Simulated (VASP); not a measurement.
A run of VASP 6.6.1 is set up as follows.

Contents of INCAR:

```
ALGO = Normal
EDIFF = 1E-6
EDIFFG = -0.001
ENCUT = 600
IBRION = 2
ISIF = 3
ISMEAR = 0
LASPH = True
LCHARG = False
LREAL = False
LWAVE = False
NELM = 80
NSW = 80
PREC = Accurate
SIGMA = 0.01
```

File KPOINTS:

```
k-points
0
Gamma
  10 10 10
```

POSCAR

```
Sb
1.0
    2.1482961848      1.2403193806      3.6657828750
   -2.1482961848      1.2403193806      3.6657828750
    0.0000000000     -2.4806387611      3.6657828750
Sb
2
Direct
    0.2353675148      0.2353675148      0.2353675148
    0.7646324852      0.7646324852      0.7646324852
```

Potentials or basis: VASP PAW LDA potentials, release 64 (Sb).

The run is started by

```bash
$ cat potpaw_LDA.64/Sb/POTCAR > POTCAR
$ mpirun -np 1 vasp_std > vasp.out
```

**Question.** What does it give for the relaxed cell?

**Answer.** a = 4.419 Å, b = 4.419 Å, c = 4.419 Å, α = 58.27°, β = 58.27°, γ = 58.27°.

**Question.** Estimate the relaxed volume.

**Answer.** 29.29 Å³/atom.

Final structure:
```cif
data_structure
_symmetry_space_group_name_H-M 'P 1'
_symmetry_Int_Tables_number 1
_cell_length_a 4.4186
_cell_length_b 4.4186
_cell_length_c 4.4186
_cell_angle_alpha 58.268
_cell_angle_beta 58.268
_cell_angle_gamma 58.268
_cell_volume 58.58
loop_
_atom_site_label
_atom_site_type_symbol
_atom_site_fract_x
_atom_site_fract_y
_atom_site_fract_z
_atom_site_occupancy
Sb1 Sb 0.23620 0.23620 0.23620 1
Sb2 Sb 0.76380 0.76380 0.76380 1
```

The LDA cell relaxation behind this (2 atoms in its input) took 2.2 min of wall time on one MPI rank of AMD EPYC 9R45 (Zen 5). The host was shared with other jobs.
